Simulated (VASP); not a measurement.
# YBCl (P4/nmm) in VASP: single point with PBE

Aim: the single point of YBCl with PBE.

Program: VASP 6.6.1. These are calculated values, not measurements. Logs are shortened: lines on timing, memory, paths and dates and some standing lists are left out, and cuts for length are marked.

### Step 1. The cell of the first run

It takes space group P4/nmm (No. 129, tetragonal). The conventional cell has a = 3.927 Å, b = 3.927 Å, c = 6.638 Å, α = 90.00°, β = 90.00°, γ = 90.00°. Y (site symmetry 4mm) has 4 B at 2.30 Å and 5 Cl at 3.02 to 3.05 Å within 3.1 Å. Within 3.1 Å of B (site symmetry -4m2) lie 4 Y at 2.30 Å and 4 B at 2.78 Å and 4 Cl at 3.09 Å. Within 4.0 Å of Cl (site symmetry 4mm) lie 6 Y at 3.02 to 3.58 Å and 4 B at 3.09 Å and 8 Cl at 3.34 to 3.93 Å.

### Step 2. Single point, PBE

POSCAR

```
YBCl
1.0
    3.9274130000      0.0000000000      0.0000000000
    0.0000000000      3.9274130000      0.0000000000
    0.0000000000      0.0000000000      6.6382640000
Y B Cl
2 2 2
Direct
    0.0000000000      0.5000000000      0.1800000000
    0.5000000000      0.0000000000      0.8200000000
    0.0000000000      0.0000000000      0.0000000000
    0.5000000000      0.5000000000      0.0000000000
    0.0000000000      0.5000000000      0.6400000000
    0.5000000000      0.0000000000      0.3600000000
```

INCAR.step1

```
  PREC = Accurate
  ENCUT = 420
  EDIFF = 1E-6
  ISMEAR = -1
  SIGMA = 0.1
  LREAL = F
  LASPH = T
  NELM = 120
  ALGO = Normal
  ISIF = 2
  LWAVE = F
  LCHARG = T
  LMAXMIX = 4
  GGA = PE
  NBANDS = 30
  GGA_COMPAT = F
  NEDOS = 2001
  LORBIT = 11
```

KPOINTS.step1

```
regular mesh
0
Gamma
  9 9 5
```

INCAR.step2

```
  PREC = Accurate
  ENCUT = 420
  EDIFF = 1E-6
  ISMEAR = -5
  SIGMA = 0.1
  LREAL = F
  LASPH = T
  NELM = 120
  ALGO = Normal
  ISIF = 2
  LWAVE = F
  LCHARG = F
  LMAXMIX = 4
  GGA = PE
  LORBIT = 10
  NEDOS = 1001
  ICHARG = 11
  GGA_COMPAT = F
```

KPOINTS.step2

```
regular mesh
0
Gamma
  14 14 8
```

Potentials or basis: VASP PAW PBE potentials, release 64 (Y_sv, B, Cl).

Started as:

```console
> cat potpaw_PBE.64/Y_sv/POTCAR potpaw_PBE.64/B/POTCAR potpaw_PBE.64/Cl/POTCAR > POTCAR
> cp INCAR.step1 INCAR
> cp KPOINTS.step1 KPOINTS
> mpirun -np 1 vasp_std > vasp.out
> cp INCAR.step2 INCAR
> cp KPOINTS.step2 KPOINTS
> mpirun -np 1 vasp_std > vasp.out
```

OUTCAR:

```text
PREC = Accurate
   ENCUT = 420
   EDIFF = 1E-6
   ISMEAR = -5
   LREAL = F
   LASPH = T
   NELM = 120
   ISIF = 2
   GGA = PE
   LORBIT = 10
   ICHARG = 11

 ion  position               nearest neighbor table
   1  0.000  0.500  0.180-   3 2.30   4 2.30   3 2.30   4 2.30   6 3.02   6 3.02   6 3.02   6 3.02
                             5 3.05   2 3.66   2 3.66   2 3.66   2 3.66
   2  0.500  0.000  0.820-   3 2.30   4 2.30   4 2.30   3 2.30   5 3.02   5 3.02   5 3.02   5 3.02
                             6 3.05   1 3.66   1 3.66   1 3.66   1 3.66
   3  0.000  0.000  0.000-   1 2.30   2 2.30   1 2.30   2 2.30
   4  0.500  0.500  0.000-   1 2.30   2 2.30   2 2.30   1 2.30
   5  0.000  0.500  0.640-   2 3.02   2 3.02   2 3.02   2 3.02   1 3.05
   6  0.500  0.000  0.360-   1 3.02   1 3.02   1 3.02   1 3.02   2 3.05

  LATTYP: Found a simple tetragonal cell.
 ALAT       =     3.9274130000
 C/A-ratio  =     1.6902383325

  Lattice vectors:

 A1 = (   3.9274130000,   0.0000000000,   0.0000000000)
 A2 = (   0.0000000000,   3.9274130000,   0.0000000000)
 A3 = (   0.0000000000,   0.0000000000,   6.6382640000)

Analysis of symmetry for initial positions (statically):
=====================================================================
 Subroutine PRICEL returns:
 Original cell was already a primitive cell.

 Routine SETGRP: Setting up the symmetry group for a
 simple tetragonal supercell.

 Subroutine GETGRP returns: Found 16 space group operations
 (whereof  8 operations were pure point group operations)
 out of a pool of 16 trial point group operations.

The static configuration has the point symmetry D_2d.
 The point group associated with its full space group is D_4h.

Analysis of symmetry for dynamics (positions and initial velocities):
=====================================================================
 Subroutine PRICEL returns:
 Original cell was already a primitive cell.

 Routine SETGRP: Setting up the symmetry group for a
 simple tetragonal supercell.

 Subroutine GETGRP returns: Found 16 space group operations
 (whereof  8 operations were pure point group operations)
 out of a pool of 16 trial point group operations.

The dynamic configuration has the point symmetry D_2d.
 The point group associated with its full space group is D_4h.

 Subroutine INISYM returns: Found 16 space group operations
 (whereof  8 operations are pure point group operations),
 and found     1 'primitive' translations

----------------------------------------------------------------------------------------

                                     Primitive cell

  volume of cell :     102.3924

  direct lattice vectors                    reciprocal lattice vectors
     3.927413000  0.000000000  0.000000000     0.254620535  0.000000000  0.000000000
     0.000000000  3.927413000  0.000000000     0.000000000  0.254620535  0.000000000
     0.000000000  0.000000000  6.638264000     0.000000000  0.000000000  0.150641794

  length of vectors
     3.927413000  3.927413000  6.638264000     0.254620535  0.254620535  0.150641794

  position of ions in fractional coordinates (direct lattice)
     0.000000000  0.500000000  0.180000000
     0.500000000  0.000000000  0.820000000
     0.000000000  0.000000000  0.000000000
     0.500000000  0.500000000  0.000000000
     0.000000000  0.500000000  0.640000000
     0.500000000  0.000000000  0.360000000

  ion indices of the primitive-cell ions
   primitive index   ion index
                 1           1
                 2           2
                 3           3
                 4           4
                 5           5
                 6           6

----------------------------------------------------------------------------------------

 KPOINTS: regular mesh

Automatic generation of k-mesh.
 Grid dimensions read from file:
 generate k-points for:   14   14    8

 Generating k-lattice:

  Cartesian coordinates                     Fractional coordinates (reciprocal lattice)
     0.018187181  0.000000000  0.000000000     0.071428571  0.000000000  0.000000000
     0.000000000  0.018187181  0.000000000     0.000000000  0.071428571  0.000000000
     0.000000000  0.000000000  0.018830224     0.000000000  0.000000000  0.125000000

  Length of vectors
     0.018187181  0.018187181  0.018830224

  Shift w.r.t. Gamma in fractional coordinates (k-lattice)
     0.000000000  0.000000000  0.000000000

 TETIRR: Found   2352 inequivalent tetrahedra from     9408

 Subroutine IBZKPT returns following result:
 ===========================================

 Found    180 irreducible k-points:

 Following reciprocal coordinates:
            Coordinates               Weight
  0.000000  0.000000  0.000000      1.000000
  0.071429  0.000000  0.000000      4.000000
  0.142857  0.000000  0.000000      4.000000
  0.214286  0.000000  0.000000      4.000000
  0.285714  0.000000  0.000000      4.000000
  0.357143  0.000000  0.000000      4.000000
[... 16 lines left out ...]
  0.285714  0.214286  0.000000      8.000000
  0.357143  0.214286  0.000000      8.000000
 [... further k-points ...]
   k-points           NKPTS =    180   k-points in BZ     NKDIM =    180   number of bands    NBANDS=     25
   number of dos      NEDOS =   1001   number of ions     NIONS =      6
   total plane-waves  NPLWV =  37632
   dimension x,y,z NGX =    28 NGY =   28 NGZ =   48
   dimension x,y,z NGXF=    56 NGYF=   56 NGZF=   96
   ions per type =               2   2   2
   NGX,Y,Z   is equivalent  to a cutoff of  11.85, 11.85, 12.02 a.u.
   NGXF,Y,Z  is equivalent  to a cutoff of  23.70, 23.70, 24.04 a.u.
 SYSTEM =  unknown system
   PREC   = accura    normal or accurate (medium, high low for compatibility)
   ISTART =      0    job   : 0-new  1-cont  2-samecut
   ICHARG =     11    charge: 1-file 2-atom 10-const
   ISPIN  =      1    spin polarized calculation?
   LNONCOLLINEAR =      F non collinear calculations
   LSORBIT =      F    spin-orbit coupling
   LASPH  =      T    aspherical Exc in radial PAW
   ENCUT  =  420.0 eV  30.87 Ry    5.56 a.u.   6.56  6.56 11.09*2*pi/ulx,y,z
   NELM   =    120;   NELMIN=  2; NELMDL=  0     # of ELM steps
   EDIFF  = 0.1E-05   stopping-criterion for ELM
   LREAL  =      F    real-space projection
   EDIFFG = 0.1E-04   stopping-criterion for IOM
   NSW    =      0    number of steps for IOM
   IBRION =     -1    ionic relax: 0-MD 1-quasi-New 2-CG
   NFREE  =      0    steps in history (QN), initial steepest desc. (CG)
   ISIF   =      2    stress and relaxation
   ISYM   =      2    0-nonsym 1-usesym 2-fastsym
   POTIM  = 0.5000    time-step for ionic-motion
   TEBEG  =    0.0;   TEEND  =   0.0 temperature during run
   PSTRESS=    0.0 pullay stress
   NELECT =      42.0000    total number of electrons
   NUPDOWN=      -1.0000    fix difference up-down
   EMIN   =  10.00;   EMAX   =-10.00  energy-range for DOS
   EFERMI =   0.00;   METHOD = LEGACY
   ISMEAR =    -5;   SIGMA  =   0.10  broadening in eV -4-tet -1-fermi 0-gaus
   EFERMI_NEDOS =   21; number of points for ismear=-14 and -15
   IALGO  =     38    algorithm
   IMIX   =      4    mixing-type and parameters
     AMIX     =   0.40;   BMIX     =  1.00
     AMIX_MAG =   1.60;   BMIX_MAG =  1.00
  volume/ion in A,a.u.               =      17.07       115.16
  Fermi-wavevector in a.u.,A,eV,Ry     =   1.216378  2.298622 20.130860  1.479576
  Thomas-Fermi vector in A             =   2.351734
   LORBIT       =     10    0 simple, 1 ext, 2 COOP (PROOUT), +10 PAW based schemes
   GGA     = PE    functional components
   LHFCALC =     F    Hartree Fock is set to
   AEXX    =    0.0000 exact exchange contribution
   IVDW    =     0    specifies the selected vdW correction
   LEPSILON=     F    determine dielectric tensor
   LRPA    =     F    only Hartree local field effects (RPA)
 non-spin polarized calculation
 Fermi weights with tetrahedron method with Bloechl corrections
  energy-cutoff  :      420.00
  volume of cell :      102.39
 maximum number of plane-waves:      2023
 NGX is ok and might be reduce to    28

 number of electron      42.0000000 magnetization

 Free energy of the ion-electron system (eV)
  ---------------------------------------------------
  ext. energy  EPLUGINS =         0.00000000
  ---------------------------------------------------
  free energy    TOTEN  =       -30.40919883 eV

  energy without entropy =      -30.40919883  energy(sigma->0) =      -30.40919883

 E-fermi :   4.4548     XC(G=0): -10.3968

 val. band max:        4.4538847524   @ k =   0.5000   0.1429   0.2500
 cond. band min:       4.4538847524   @ k =   0.5000   0.1429   0.2500
 fundamental gap:      0.0000000000
 Fermi energy:         4.4548011835

 k-point     1 :       0.0000    0.0000    0.0000
  band No.  band energies     occupation
      1     -36.7845      2.00000
      2     -36.7372      2.00000
      3     -17.1634      2.00000
      4     -17.0000      2.00000
      5     -17.0000      2.00000
      6     -16.8197      2.00000
[... 17 lines left out ...]
     24       7.0332      0.00000
     25       7.6098      0.00000

 k-point     2 :       0.0714    0.0000    0.0000
  band No.  band energies     occupation
      1     -36.7834      2.00000
      2     -36.7373      2.00000
      3     -17.1615      2.00000
      4     -17.0158      2.00000
      5     -16.9967      2.00000
      6     -16.8291      2.00000
[... 17 lines left out ...]
     24       6.9715      0.00000
     25       7.8370      0.00000
[... 586 lines left out ...]
     24       7.3941      0.00000
     25       8.7912      0.00000

 k-point    24 :       0.3571    0.2143    0.0000
  band No.  band energies     occupation
      1     -36.7579      2.00000
      2     -36.7418      2.00000
      3     -17.1872      2.00000
      4     -17.1758      2.00000
      5     -17.0128      2.00000
      6     -16.9405      2.00000
[... 17 lines left out ...]
     24       7.2782      0.00000
     25       8.5859      0.00000

 [... further k-points ...]

------------------------ aborting loop because EDIFF is reached ----------------------------------------

  FORCE on cell =-STRESS in cart. coord.  units (eV):
  Direction    XX          YY          ZZ          XY          YZ          ZX
  --------------------------------------------------------------------------------------
  -------------------------------------------------------------------------------------
  Total        7.8972447      7.8972447     15.0610518      0.0000000      0.0000000     -0.0000000
  in kB      123.5715551    123.5715551    235.6666985      0.0000000      0.0000000     -0.0000000
  external PRESSURE =     160.9366029 kB  Pullay stress =       0.0000000 kB

 VOLUME and BASIS-vectors are now :
 -----------------------------------------------------------------------------
  energy-cutoff  :      420.00
  volume of cell :      102.39
      direct lattice vectors                 reciprocal lattice vectors
     3.927413000  0.000000000  0.000000000     0.254620535  0.000000000  0.000000000
     0.000000000  3.927413000  0.000000000     0.000000000  0.254620535  0.000000000
     0.000000000  0.000000000  6.638264000     0.000000000  0.000000000  0.150641794

 POSITION                                       TOTAL-FORCE (eV/Angst)
 -----------------------------------------------------------------------------------
      0.00000      1.96371      1.19489        -0.000000     -0.000000      4.624108
      1.96371      0.00000      5.44338         0.000000     -0.000000     -4.624108
      0.00000      0.00000      0.00000         0.000000     -0.000000     -0.000000
      1.96371      1.96371      0.00000        -0.000000      0.000000     -0.000000
      0.00000      1.96371      4.24849        -0.000000      0.000000     -0.840100
      1.96371      0.00000      2.38978         0.000000      0.000000      0.840100
 -----------------------------------------------------------------------------------
    total drift:                               -0.000000      0.000000      0.000000

  FREE ENERGIE OF THE ION-ELECTRON SYSTEM (eV)
  ---------------------------------------------------
  free  energy   TOTEN  =       -30.4091988338 eV

  energy  without entropy=      -30.4091988338  energy(sigma->0) =      -30.40919883

 total charge

# of ion       s       p       d       f       tot
--------------------------------------------------
    1        2.214   6.462   1.409   0.081  10.165
    2        2.214   6.462   1.409   0.081  10.165
    3        0.859   0.939   0.000   0.000   1.797
    4        0.859   0.939   0.000   0.000   1.797
    5        1.607   3.518   0.000   0.000   5.126
    6        1.607   3.518   0.000   0.000   5.126
--------------------------------------------------
tot          9.361  21.837   2.817   0.161  34.177
```

Wall time 5.7 min (1 thread of Intel Xeon 8481C, shared host); peak memory 0.45 GiB.

What came out:

```
Valence electrons inside the program's atomic spheres : Y 10.16; B 1.80; Cl 5.13
```

Levels at points of the mesh, in eV from the Fermi level:
```csv
k point,band 18,band 19,band 20,band 21,band 22,band 23,band 24,band 25
"(0.00, 0.00, 0.00)",-3.07,-1.80,-1.80,-1.45,-0.45,2.58,2.58,3.15
"(0.50, 0.00, 0.00)",-2.81,-0.67,-0.67,-0.67,-0.67,1.66,1.66,3.99
"(0.50, 0.50, 0.00)",-3.74,-1.74,-1.74,1.66,1.66,2.26,2.26,4.66
"(0.00, 0.00, 0.50)",-2.48,-1.76,-1.76,-1.54,-0.61,2.75,2.75,3.24
"(0.50, 0.00, 0.50)",-3.90,-0.41,-0.41,-0.06,-0.06,1.79,1.79,3.67
"(0.50, 0.50, 0.50)",-3.50,-0.95,-0.95,1.33,1.33,2.26,2.26,4.97
```
